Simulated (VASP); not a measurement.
# In3B2H3 (P1) in VASP: further runs

Runs on In3B2H3. Level: PBE. Tasks: single point.

Everything below comes from runs of VASP 6.6.1. Logs are shortened: lines on timing, memory, paths and dates and some standing lists are left out, and cuts for length are marked.

### Step 1. The cell of the first run

The typed cell holds 8 atoms: a = 3.179 Å, b = 4.678 Å, c = 8.671 Å, α = 92.00°, β = 97.83°, γ = 90.54°.

### Step 2. Single point, PBE

File INCAR:

```
ALGO = Normal
EDIFF = 1E-6
ENCUT = 500
GGA = PE
GGA_COMPAT = False
ISIF = 2
ISMEAR = 0
LASPH = True
LCHARG = False
LREAL = False
LWAVE = False
NBANDS = 34
NELM = 120
PREC = Accurate
SIGMA = 0.1
```

File KPOINTS:

```
k-points
0
Gamma
  6 4 2
```

File POSCAR:

```
In3B2H3
1.0
    3.1787621280      0.0000000000      0.0000000000
   -0.0440622627      4.6774499052      0.0000000000
   -1.1816241706     -0.3142213404      8.5841096379
In B H
3 2 3
Direct
    0.9539463110      0.8002212934      0.1851397622
    0.8446048252      0.7701618187      0.7928228291
    0.3898667862      0.2795219222      0.9767775630
    0.4204564925      0.5743935922      0.5480810754
    0.9296439346      0.7267718426      0.5116288127
    0.8721821667      0.9688500185      0.4666254889
    0.6561979618      0.5504144108      0.4293452757
    0.4331015221      0.3296651014      0.5895791930
```

Potentials or basis: VASP PAW PBE potentials, release 64 (In_d, B, H).

Command:

```bash
$ cat potpaw_PBE.64/In_d/POTCAR potpaw_PBE.64/B/POTCAR potpaw_PBE.64/H/POTCAR > POTCAR
$ mpirun -np 1 vasp_std > vasp.out
```

OUTCAR:

```text
EDIFF = 1E-6
   ENCUT = 500
   GGA = PE
   ISIF = 2
   ISMEAR = 0
   LASPH = True
   LREAL = False
   NELM = 120
   PREC = Accurate

 ion  position               nearest neighbor table
   1  0.954  0.800  0.185-   5 2.87   3 3.31   3 3.33   3 3.34   2 3.37   3 3.40
   2  0.845  0.770  0.793-   5 2.49   4 2.49   3 3.18   3 3.22   3 3.27   3 3.28   1 3.37
   3  0.390  0.280  0.977-   2 3.18   2 3.22   2 3.27   2 3.28   1 3.31   1 3.33   1 3.34   1 3.40

   4  0.420  0.574  0.548-   8 1.21   7 1.36   5 1.72   5 1.83   2 2.49
   5  0.930  0.727  0.512-   6 1.22   7 1.31   4 1.72   4 1.83   2 2.49   1 2.87
   6  0.872  0.969  0.467-   5 1.22
   7  0.656  0.550  0.429-   5 1.31   4 1.36
   8  0.433  0.330  0.590-   4 1.21

  LATTYP: Found a triclinic cell.
 ALAT       =     8.8189700843
 B/A-ratio  =     0.3604459588
 C/A-ratio  =     0.5304085843
 COS(alpha) =     0.0094197284
 COS(beta)  =     0.0377617674
 COS(gamma) =     0.2264593188

  Lattice vectors:

 A1 = (  -1.9971379574,   0.3142213404,  -8.5841096379)
 A2 = (  -3.1787621280,   0.0000000000,   0.0000000000)
 A3 = (  -0.0440622627,   4.6774499052,   0.0000000000)

Analysis of symmetry for initial positions (statically):
=====================================================================
 Subroutine PRICEL returns:
 Original cell was already a primitive cell.

 Routine SETGRP: Setting up the symmetry group for a
 triclinic supercell.

 Subroutine GETGRP returns: Found  1 space group operations
 (whereof  1 operations were pure point group operations)
 out of a pool of  2 trial point group operations.

The static configuration has the point symmetry C_1 .

Analysis of symmetry for dynamics (positions and initial velocities):
=====================================================================
 Subroutine PRICEL returns:
 Original cell was already a primitive cell.

 Routine SETGRP: Setting up the symmetry group for a
 triclinic supercell.

 Subroutine GETGRP returns: Found  1 space group operations
 (whereof  1 operations were pure point group operations)
 out of a pool of  2 trial point group operations.

The dynamic configuration has the point symmetry C_1 .

 Subroutine INISYM returns: Found  1 space group operations
 (whereof  1 operations are pure point group operations),
 and found     1 'primitive' translations

----------------------------------------------------------------------------------------

                                     Primitive cell

  volume of cell :     127.6328

  direct lattice vectors                    reciprocal lattice vectors
     3.178762128  0.000000000  0.000000000     0.314587868  0.002963464  0.043412285
    -0.044062263  4.677449905  0.000000000     0.000000000  0.213791707  0.007825846
    -1.181624171 -0.314221340  8.584109638     0.000000000  0.000000000  0.116494318

  length of vectors
     3.178762128  4.677657437  8.670750199     0.317582958  0.213934892  0.116494318

  position of ions in fractional coordinates (direct lattice)
     0.953946311  0.800221293  0.185139762
     0.844604825  0.770161819  0.792822829
     0.389866786  0.279521922  0.976777563
     0.420456493  0.574393592  0.548081075
     0.929643935  0.726771843  0.511628813
     0.872182167  0.968850018  0.466625489
     0.656197962  0.550414411  0.429345276
     0.433101522  0.329665101  0.589579193

  ion indices of the primitive-cell ions
   primitive index   ion index
                 1           1
                 2           2
                 3           3
                 4           4
                 5           5
                 6           6
                 7           7
                 8           8

----------------------------------------------------------------------------------------

 KPOINTS: k-points

Automatic generation of k-mesh.
 Grid dimensions read from file:
 generate k-points for:    6    4    2

 Generating k-lattice:

  Cartesian coordinates                     Fractional coordinates (reciprocal lattice)
     0.052431311  0.000493911  0.007235381     0.166666667  0.000000000  0.000000000
     0.000000000  0.053447927  0.001956461     0.000000000  0.250000000  0.000000000
     0.000000000  0.000000000  0.058247159     0.000000000  0.000000000  0.500000000

  Length of vectors
     0.052930493  0.053483723  0.058247159

  Shift w.r.t. Gamma in fractional coordinates (k-lattice)
     0.000000000  0.000000000  0.000000000

 Subroutine IBZKPT returns following result:
 ===========================================

 Found     28 irreducible k-points:

 Following reciprocal coordinates:
            Coordinates               Weight
  0.000000  0.000000  0.000000      1.000000
  0.166667  0.000000 -0.000000      2.000000
  0.333333  0.000000 -0.000000      2.000000
  0.500000  0.000000  0.000000      1.000000
  0.000000  0.250000  0.000000      2.000000
  0.166667  0.250000  0.000000      2.000000
[... 16 lines left out ...]
 -0.333333  0.250000  0.500000      2.000000
 -0.166667  0.250000  0.500000      2.000000
 [... further k-points ...]
   k-points           NKPTS =     28   k-points in BZ     NKDIM =     28   number of bands    NBANDS=     34
   number of dos      NEDOS =    301   number of ions     NIONS =      8
   total plane-waves  NPLWV =  55296
   dimension x,y,z NGX =    24 NGY =   36 NGZ =   64
   dimension x,y,z NGXF=    48 NGYF=   72 NGZF=  128
   ions per type =               3   2   3
   NGX,Y,Z   is equivalent  to a cutoff of  12.55, 12.79, 12.27 a.u.
   NGXF,Y,Z  is equivalent  to a cutoff of  25.10, 25.59, 24.54 a.u.
 SYSTEM =  unknown system
   PREC   = accura    normal or accurate (medium, high low for compatibility)
   ISTART =      0    job   : 0-new  1-cont  2-samecut
   ICHARG =      2    charge: 1-file 2-atom 10-const
   ISPIN  =      1    spin polarized calculation?
   LNONCOLLINEAR =      F non collinear calculations
   LSORBIT =      F    spin-orbit coupling
   LASPH  =      T    aspherical Exc in radial PAW
   ENCUT  =  500.0 eV  36.75 Ry    6.06 a.u.   5.80  8.53 15.81*2*pi/ulx,y,z
   NELM   =    120;   NELMIN=  2; NELMDL= -5     # of ELM steps
   EDIFF  = 0.1E-05   stopping-criterion for ELM
   LREAL  =      F    real-space projection
   EDIFFG = 0.1E-04   stopping-criterion for IOM
   NSW    =      0    number of steps for IOM
   IBRION =     -1    ionic relax: 0-MD 1-quasi-New 2-CG
   NFREE  =      0    steps in history (QN), initial steepest desc. (CG)
   ISIF   =      2    stress and relaxation
   ISYM   =      2    0-nonsym 1-usesym 2-fastsym
   POTIM  = 0.5000    time-step for ionic-motion
   TEBEG  =    0.0;   TEEND  =   0.0 temperature during run
   PSTRESS=    0.0 pullay stress
   NELECT =      48.0000    total number of electrons
   NUPDOWN=      -1.0000    fix difference up-down
   EMIN   =  10.00;   EMAX   =-10.00  energy-range for DOS
   EFERMI =   0.00;   METHOD = LEGACY
   ISMEAR =     0;   SIGMA  =   0.10  broadening in eV -4-tet -1-fermi 0-gaus
   EFERMI_NEDOS =   21; number of points for ismear=-14 and -15
   IALGO  =     38    algorithm
   IMIX   =      4    mixing-type and parameters
     AMIX     =   0.40;   BMIX     =  1.00
     AMIX_MAG =   1.60;   BMIX_MAG =  1.00
  volume/ion in A,a.u.               =      15.95       107.66
  Fermi-wavevector in a.u.,A,eV,Ry     =   1.181683  2.233058 18.998841  1.396375
  Thomas-Fermi vector in A             =   2.317952
   LORBIT       =      0    0 simple, 1 ext, 2 COOP (PROOUT), +10 PAW based schemes
   GGA     = PE    functional components
   LHFCALC =     F    Hartree Fock is set to
   AEXX    =    0.0000 exact exchange contribution
   IVDW    =     0    specifies the selected vdW correction
   LEPSILON=     F    determine dielectric tensor
   LRPA    =     F    only Hartree local field effects (RPA)
 non-spin polarized calculation
 Gauss-broadening in eV      SIGMA  =   0.10
  energy-cutoff  :      500.00
  volume of cell :      127.63
 maximum number of plane-waves:      3254
   NGX = 11   NGY = 17   NGZ = 31

 number of electron      48.0000000 magnetization

 Free energy of the ion-electron system (eV)
  ---------------------------------------------------
  ext. energy  EPLUGINS =         0.00000000
  ---------------------------------------------------
  free energy    TOTEN  =       -29.96066363 eV

  energy without entropy =      -29.94787946  energy(sigma->0) =      -29.95427155

 E-fermi :   4.4257     XC(G=0):  -9.2060

 val. band max:        4.3752610773   @ k =   0.3333   0.5000   0.5000
 cond. band min:       4.4348790740   @ k =   0.1667   0.2500   0.5000
 fundamental gap:      0.0596179967
 Fermi energy:         4.4257039866

 k-point     1 :       0.0000    0.0000    0.0000
  band No.  band energies     occupation
      1     -10.3569      2.00000
      2     -10.2628      2.00000
      3     -10.2129      2.00000
      4     -10.1497      2.00000
      5     -10.1241      2.00000
      6     -10.1044      2.00000
[... 26 lines left out ...]
     33      12.2493      0.00000
     34      13.0540      0.00000

 k-point     2 :       0.1667    0.0000   -0.0000
  band No.  band energies     occupation
      1     -10.2494      2.00000
      2     -10.2067      2.00000
      3     -10.1746      2.00000
      4     -10.1523      2.00000
      5     -10.1445      2.00000
      6     -10.0662      2.00000
[... 26 lines left out ...]
     33      11.4329      0.00000
     34      12.1055      0.00000

 k-point     3 :       0.3333    0.0000   -0.0000
  band No.  band energies     occupation
      1     -10.2585      2.00000
      2     -10.2273      2.00000
      3     -10.1974      2.00000
      4     -10.1587      2.00000
      5     -10.1218      2.00000
      6     -10.0919      2.00000
[... 26 lines left out ...]
     33      10.4289      0.00000
     34      11.4099      0.00000
[... 704 lines left out ...]
 k-point    23 :      -0.3333    0.2500    0.5000
  band No.  band energies     occupation
      1     -10.2249      2.00000
      2     -10.2019      2.00000
      3     -10.1642      2.00000
      4     -10.1348      2.00000
      5     -10.1225      2.00000
      6     -10.1023      2.00000
[... 26 lines left out ...]
     33      10.6963      0.00000
     34      11.0598      0.00000

 k-point    24 :      -0.1667    0.2500    0.5000
  band No.  band energies     occupation
      1     -10.2341      2.00000
      2     -10.1872      2.00000
      3     -10.1547      2.00000
      4     -10.1459      2.00000
      5     -10.1205      2.00000
      6     -10.0881      2.00000
[... 26 lines left out ...]
     33      11.4103      0.00000
     34      11.6955      0.00000

 [... further k-points ...]
[... 5 lines left out ...]
  --------------------------------------------------------------------------------------
  -------------------------------------------------------------------------------------
  Total       -0.9157969      0.9547026      0.3572495     -0.0882863     -0.2442912      0.0441401
  in kB      -11.4960149     11.9843988      4.4845598     -1.1082590     -3.0665919      0.5540920
  external PRESSURE =       1.6576479 kB  Pullay stress =       0.0000000 kB

 VOLUME and BASIS-vectors are now :
 -----------------------------------------------------------------------------
  energy-cutoff  :      500.00
  volume of cell :      127.63
      direct lattice vectors                 reciprocal lattice vectors
     3.178762128  0.000000000  0.000000000     0.314587868  0.002963464  0.043412285
    -0.044062263  4.677449905  0.000000000     0.000000000  0.213791707  0.007825846
    -1.181624171 -0.314221340  8.584109638     0.000000000  0.000000000  0.116494318

 POSITION                                       TOTAL-FORCE (eV/Angst)
 -----------------------------------------------------------------------------------
      2.77834      3.68482      1.58926         0.017747      0.039035      0.039600
      1.71404      3.35327      6.80568         0.021763      0.036786     -0.040166
      0.07279      1.00053      8.38477        -0.013909     -0.040404     -0.095016
      0.66360      2.51448      4.70479         0.019655     -0.013729     -0.002256
      2.31854      3.23867      4.39188        -0.026159      0.008950      0.074558
      2.17839      4.38512      4.00556         0.017919     -0.007718     -0.024689
      1.55432      2.43963      3.68555        -0.038510     -0.016337      0.050998
      0.66554      1.35673      5.06101         0.001494     -0.006584     -0.003029
 -----------------------------------------------------------------------------------
    total drift:                                0.000728     -0.000135      0.000237

  FREE ENERGIE OF THE ION-ELECTRON SYSTEM (eV)
  ---------------------------------------------------
  free  energy   TOTEN  =       -29.9606636336 eV

  energy  without entropy=      -29.9478794602  energy(sigma->0) =      -29.95427155
```

It took 80 s on 1 thread of Intel Xeon 8481C, shared host; peak memory 0.28 GiB.

What came out:

* Free energy: -29.9607 eV
* Pressure: 0.2 GPa
* Largest force: 0.104 eV/Å
* Band gap on the k mesh: zero (bands 24 and 25 overlap by 1.41 eV)

Forces in eV/Å, atoms in the order of the input:
```
In   0.018  0.039  0.040
In   0.022  0.037 -0.040
In  -0.014 -0.040 -0.095
B    0.020 -0.014 -0.002
B   -0.026  0.009  0.075
H    0.018 -0.008 -0.025
H   -0.039 -0.016  0.051
H    0.001 -0.007 -0.003
```

Caveat: the k points lie up to 0.37 Å⁻¹ apart, too coarse for converged energies and pressures of a metal; spin-orbit coupling is left out, which moves the levels of the heavy elements.

(Part 1 of 2 ends here.)

The gap in the log of VASP goes by the Fermi energy; the results here count the filled bands.